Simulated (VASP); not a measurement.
Bi2Se3:

```
Bi Se
1.0
     4.15655    0.00000    0.00000
    -2.07827    3.59967    0.00000
     0.00000    0.00000   10.64176
Bi Se
2 3
Direct
  0.00000 0.00000 0.66513
  0.00000 0.00000 0.28502
  0.66667 0.33333 0.13853
  0.33333 0.66667 0.81489
  0.33333 0.66667 0.47143
```

The cell was generated, and may not be a known phase.

| Quantity | Value |
| --- | --- |
| Program | VASP 6.6.1 |
| Task | relaxation of cell and atoms |
| Functional | PBE |
| Potentials or basis | VASP PAW PBE potentials, release 64 (Bi_d, Se) |
| Cutoff | 500 eV |
| k mesh | 6 × 6 × 4 |
| Occupations | gaussian, width 0.02 eV |
| Spin | no spin polarisation |

At the start: pressure 0.4 GPa; volume 31.84 Å³/atom.

Problem. Where does the relaxation end?

Solution. Over 5 steps the energy falls by 2.0 meV/atom and the volume is 31.95 Å³/atom (+0.3 %); space group P3m1 (No. 156, to 0.1 Å) before and after.

Step by step:
| step | energy change (eV) | largest force (eV/Å) | pressure (GPa) | volume (Å³) |
| --- | --- | --- | --- | --- |
| 1 | 0.0000 | 0.2232 | 0.41 | 159.22 |
| 2 | -0.0069 | 0.0456 | -0.36 | 161.08 |
| 3 | -0.0069 | 0.0492 | -0.29 | 160.92 |
| 4 | -0.0098 | 0.0149 | -0.10 | 160.11 |
| 5 | -0.0101 | 0.0094 | 0.00 | 159.73 |

Final structure:
```
Bi Se
1.0
     4.13332    0.00000    0.00000
    -2.06666    3.57956    0.00000
     0.00000    0.00000   10.79618
Bi Se
2 3
Direct
  0.00000 0.00000 0.66504
  0.00000 0.00000 0.28533
  0.66667 0.33333 0.13772
  0.33333 0.66667 0.81634
  0.33333 0.66667 0.47057
```

Caveat: this functional lacks dispersion, which binds layers or chains, so the pressure and a relaxed spacing across them are unreliable.

Run time: the PBE cell relaxation behind this (5 atoms in its input) took 11 min on one MPI rank of virtual AMD Turin. The command was `mpirun -np 1 vasp_std > vasp.out`. The host was shared with other jobs.
